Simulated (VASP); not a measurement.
Wanted: the native input for a VASP 6.6.1 run.

```yaml
Task: single point
Functional: r2SCAN
Potentials_or_basis: VASP PAW PBE potentials, release 64 (Mg, Sb, Bi_d)
Cutoff: 520 eV
k_mesh: 6 × 6 × 4
Occupations: fermi-dirac, width 0.02 eV
Spin: no spin polarisation
Dipole_correction: no
Further_INCAR_settings: ALGO = Normal; EDIFF = 1e-07; NBANDS = 21
```

Mg3BiSb:

```
Mg Sb Bi
1.0
     4.61611    0.00000    0.00000
    -2.30806    3.99767    0.00000
     0.00000    0.00000    7.32205
Mg Sb Bi
3 1 1
Direct
  0.00000 0.00000 0.00499
  0.33333 0.66667 0.36437
  0.66667 0.33333 0.62709
  0.66667 0.33333 0.22806
  0.33333 0.66667 0.77549
```

One way to write it, as run:

POSCAR

```
Mg3BiSb
1.0
    4.6161112659      0.0000000000      0.0000000000
   -2.3080556330      3.9976696229      0.0000000000
    0.0000000000      0.0000000000      7.3220464697
Mg Sb Bi
3 1 1
Direct
    0.0000000000      0.0000000000      0.0049908370
    0.3333333333      0.6666666667      0.3643664175
    0.6666666667      0.3333333333      0.6270938858
    0.6666666667      0.3333333333      0.2280596406
    0.3333333333      0.6666666667      0.7754892191
```

INCAR.step1

```
ALGO     = Normal         # electronic algorithm
EDIFF    = 1E-4           # SCF threshold, eV
ENCUT    = 520            # plane-wave cutoff, eV
GGA      = PE             # functional
ISMEAR   = -1             # smearing method
LASPH    = True           # aspherical terms in the spheres
LCHARG   = False          # write CHGCAR
LREAL    = False          # projectors in reciprocal space
LWAVE    = True           # write WAVECAR
NBANDS   = 21             # bands
NELM     = 80             # most SCF steps
PREC     = Accurate       # precision mode
SIGMA    = 0.02           # smearing width, eV
```

INCAR.step2

```
ALGO     = Normal         # electronic algorithm
EDIFF    = 1E-7           # SCF threshold, eV
ENCUT    = 520            # plane-wave cutoff, eV
ISIF     = 2              # what is computed and relaxed
ISMEAR   = -1             # smearing method
ISTART   = 1            
LASPH    = True           # aspherical terms in the spheres
LCHARG   = False          # write CHGCAR
LMIXTAU  = True         
LREAL    = False          # projectors in reciprocal space
LWAVE    = False          # write WAVECAR
METAGGA  = R2SCAN         # meta-GGA
NBANDS   = 21             # bands
NELM     = 80             # most SCF steps
PREC     = Accurate       # precision mode
SIGMA    = 0.02           # smearing width, eV
```

KPOINTS

```
k-points
0
Gamma
  6 6 4
```

Potentials or basis: VASP PAW PBE potentials, release 64 (Mg, Sb, Bi_d).

Launch:

```sh
$ cat potpaw_PBE.64/Mg/POTCAR potpaw_PBE.64/Sb/POTCAR potpaw_PBE.64/Bi_d/POTCAR > POTCAR
$ cp INCAR.step1 INCAR
$ mpirun -np 1 vasp_std > vasp.out
$ cp INCAR.step2 INCAR
$ mpirun -np 1 vasp_std > vasp.out
```

It gave:

```json
{
 "Pressure": "-0.1 GPa",
 "Largest force": "0.016 eV/Å",
 "Band gap on the k mesh": "0.54 eV (least direct gap 1.01 eV)"
}
```

Caveat: the PAW data sets were made with another functional, which shifts forces and pressure a little; spin-orbit coupling is left out, which moves the levels of the heavy elements.

It took 7.3 min on 1 thread of Oxide Virtual Turin-like Processor, on a shared host, peak memory 0.29 GiB.
